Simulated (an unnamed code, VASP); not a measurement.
One calculation of BN, two programs

```
B N
1.0
     0.00000    3.54384    2.05997
     1.23891    0.00000    2.05997
     1.23891    3.54384    0.00000
B N
1 1
Direct
  0.00199 0.00199 0.99801
  0.66471 0.66471 0.33529
```

Change from the starting cell: strain +e along x and -e along y -0.0367, strain +e along z and -e/2 along x and y -0.0500.

Alike in both runs: functional PBE; dispersion D3(BJ); k mesh 12 × 12 × 12; occupations gaussian, width 0.05 eV; no spin polarisation.

The unnamed code relaxed the structure, and its values are those at the end. VASP's run is a single point on that final structure, the one shown.

|  | VASP | unnamed code |
| --- | --- | --- |
| version | VASP 6.6.1 | unnamed code |
| potentials or method | VASP PAW PBE potentials, release 64 (B, N) | scalar-relativistic, plane waves, PAW |
| plane-wave cutoff (eV) | 600 | 520 |
| valence electrons in the cell | 8 | 8 |

|  | VASP | unnamed code | unnamed code less VASP |
| --- | --- | --- | --- |
| gap on the k mesh at the Fermi level (eV) | 4.37 | 4.37 | +0.005 |
| least direct gap on the mesh (eV) | 4.79 | 4.79 | -0.001 |
| pressure (GPa) | 24.2 | 24.2 | -0.09 |

The unnamed code's warnings: stress scf threshold loose.

Run times:

- unnamed code: 13 s of wall time on 1 thread of an AMD EPYC 9R45 (Zen 5), started by `dft run input.yaml --threads 1 --pin off --max-ram 2048MiB --backend cpu --events-out ev --progress --plain --runs-dir out`.

Each run was timed once on a host shared with other jobs, which can slow it. The unnamed code's time covers its whole relaxation, of 5 steps. The unnamed code was a development build. These times show the scale of the cost.
